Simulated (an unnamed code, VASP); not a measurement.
This is a calculation of TiAl3 for VASP 6.6.1.

The input INCAR:

```
ALGO = Fast
EDIFF = 1E-6
EDIFFG = -0.01
ENCUT = 600
GGA = PS
IBRION = 2
ISIF = 3
ISMEAR = -1
LASPH = True
LCHARG = False
LREAL = False
LWAVE = False
NELM = 60
NSW = 60
PREC = Accurate
SIGMA = 0.05
```

KPOINTS

```
k-points
0
Gamma
  10 10 10
```

The input POSCAR:

```
TiAl3
1.0
   -1.9111067713      1.9111067713      4.2806687947
    1.9111067713     -1.9111067713      4.2806687947
    1.9111067713      1.9111067713     -4.2806687947
Ti Al
1 3
Direct
    0.0000000000      0.0000000000      0.0000000000
    0.2500000000      0.7500000000      0.5000000000
    0.7500000000      0.2500000000      0.5000000000
    0.5000000000      0.5000000000      0.0000000000
```

Potentials or basis: VASP PAW PBE potentials, release 64 (Ti_sv, Al).

Command:

```bash
$ cat potpaw_PBE.64/Ti_sv/POTCAR potpaw_PBE.64/Al/POTCAR > POTCAR
$ mpirun -np 1 vasp_std > vasp.out
```

**Question.** Set up the same calculation for the unnamed code. Potentials there: unnamed-code PAW.

**Answer.** As run (the cutoff follows the program's own potentials):

The input input.yaml:

```yaml
crystal:
  lattice:
    - [-1.9111067713, 1.9111067713, 4.2806687947]
    - [1.9111067713, -1.9111067713, 4.2806687947]
    - [1.9111067713, 1.9111067713, -4.2806687947]
  atoms:
    - { symbol: Ti, position: [0.0, 0.0, 0.0] }
    - { symbol: Al, position: [0.25, 0.75, 0.5] }
    - { symbol: Al, position: [0.75, 0.25, 0.5] }
    - { symbol: Al, position: [0.5, 0.5, 0.0] }
hamiltonian:
  xc: pbesol
  pseudopotentials: { kind: paw }
kpoints:
  mp_grid: { grid: [10, 10, 10] }
scf:
  occupations: { method: fermi_dirac, width: 0.05 }
output:
  forces: true
  stress: true
  eigenvalues: true
relax:
  f_tol: 0.01
  max_steps: 40
  cell: { stress_tol: 0.05 }
```

Potentials or basis: unnamed-code PAW.

The run is started by

```console
$ dft run input.yaml --threads 2 --pin off --max-ram 5632MiB --backend cpu --events-out ev --progress --plain --runs-dir out
```

Both were run:

|  | VASP | unnamed code | unnamed code less VASP |
| --- | --- | --- | --- |
| gap on the k mesh at the Fermi level, each at its own relaxed structure (eV) | none | none | - |
| relaxed volume (Å³/atom) | 15.58 | 15.57 | -0.010 |
| relaxed length of the cell vector where the two differ most in proportion (Å) | 5.056 | 5.054 | -0.0014 |

VASP's potentials were made for PBE, not for PBEsol. A gap of «none» marks a metal or a gap that the smearing closes.

Noted on the unnamed code's run: the plane-wave basis is chosen anew once the cell has moved, so the energies of steps on either side of that aren't comparable.

Cost of the runs:

|  | VASP | unnamed code |
| --- | --- | --- |
| wall time | not given | 15 s |
| run on | 1 core | 2 threads |
| processor | AMD EPYC 9R45 (Zen 5) | Arm Neoverse V1 |
| launch command | `mpirun -np 1 vasp_std > vasp.out` | `dft run input.yaml --threads 2 --pin off --max-ram 5632MiB --backend cpu --events-out ev --progress --plain --runs-dir out` |

Each run was timed once on a shared host, so it is rough. The unnamed code's time covers its whole relaxation, of 4 steps. The unnamed code was a development build. These times show the scale of the cost.
